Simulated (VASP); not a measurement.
HfS2: single point with PBE+D3(BJ)

The system is HfS2, a slab with vacuum.

```xyz
3
Lattice="3.6330 0.0000 0.0000 -1.8165 3.1463 0.0000 0.0000 0.0000 23.9800" Properties=species:S:1:pos:R:3 pbc="T T T"
S     0.0000    2.0975    7.6590
S     1.8165    1.0488   10.5523
Hf    0.0000    0.0000    9.1070
```

* Program: VASP 6.6.1
* Task: single point
* Functional: PBE
* Dispersion: D3(BJ)
* Potentials or basis: VASP PAW PBE potentials, release 64 (S, Hf_pv)
* Cutoff: 400 eV
* k mesh: 12 × 12 × 1
* Occupations: gaussian, width 0.04 eV
* Spin: no spin polarisation

```
Largest force                          : 0.049 eV/Å
Band gap on the k mesh                 : 1.28 eV (least direct gap 2.08 eV)
Dispersion energy per atom             : -0.227 eV
Ionisation potential of the upper face : 6.37 eV
```

Forces on the atoms (eV/Å):
```
S    0.000  0.000  0.049
S    0.000  0.000 -0.025
Hf   0.000  0.000 -0.024
```

Levels at points of the mesh, in eV from the valence-band top:
```tsv
k point	band 7	band 8	band 9	band 10	band 11	band 12	band 13	band 14	band 15	band 16
(0.00, 0.00, 0.00)	-2.60	-2.60	-0.88	0.00	0.00	2.08	2.08	2.81	5.35	5.75
(0.50, 0.00, 0.00)	-2.99	-2.38	-2.27	-1.28	-1.04	1.28	4.14	4.21	6.28	6.32
```

Wall time 110 s on 1 thread of Intel Xeon 8481C (shared host), peak memory 0.29 GiB.

Caveat: spin-orbit coupling is left out, which moves the levels of the heavy elements.
